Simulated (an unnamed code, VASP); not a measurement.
# One calculation of Sr7Tl, two programs

```xyz
8
Lattice="8.3103 0.0000 0.0000 -4.1552 7.1969 0.0000 0.0000 0.0000 6.6178" Properties=species:S:1:pos:R:3 pbc="T T T"
Sr    0.0000    7.1913    0.0000
Sr    2.0727    3.6013    0.0000
Sr   -2.0727    3.6013    0.0000
Sr    2.0159    1.1639    3.3089
Sr    6.2944    1.1639    3.3089
Sr    4.1552    4.8691    3.3089
Sr    0.0000    4.7980    3.3089
Tl    0.0000    0.0000    0.0000
```

Change from the starting cell: relaxed end of: species swapped into the Mg7Sn type (P-6m2, No. 187).

Alike in both runs: functional PBE; k mesh 6 × 6 × 6; occupations gaussian, width 0.1 eV; no spin polarisation.

The unnamed code relaxed the structure, and its values are those at the end. VASP's run is a single point on that final structure, the one shown.

|  | VASP | unnamed code |
| --- | --- | --- |
| version | VASP 6.6.1 | unnamed code |
| potentials or method | VASP PAW PBE potentials, release 64 (Sr_sv, Tl_d) | scalar-relativistic, plane waves, PAW |
| plane-wave cutoff (eV) | 520 | 420 |
| valence electrons in the cell | 83 | 83 |

|  | VASP | unnamed code | unnamed code less VASP |
| --- | --- | --- | --- |
| gap on the k mesh at the Fermi level (eV) | none | none | - |
| pressure (GPa) | 0.0 | 0.0 | 0.00 |

A gap of «none» marks a metal or a gap that the smearing closes. With one functional, cell and mesh, what is left measures potentials, basis and numerics.

Spin-orbit coupling is off throughout.

Run times:

- unnamed code: 13 s of wall time on 4 threads of an AMD EPYC 9R45 (Zen 5), started by `dft run input.yaml --threads 4 --pin off --max-ram 8192MiB --backend cpu --events-out ev --progress --plain --runs-dir out`.

Each run was timed once on a host shared with other jobs, which can slow it. The unnamed code's time covers its whole relaxation, of 2 steps. The unnamed code was a development build. These times show the scale of the cost.
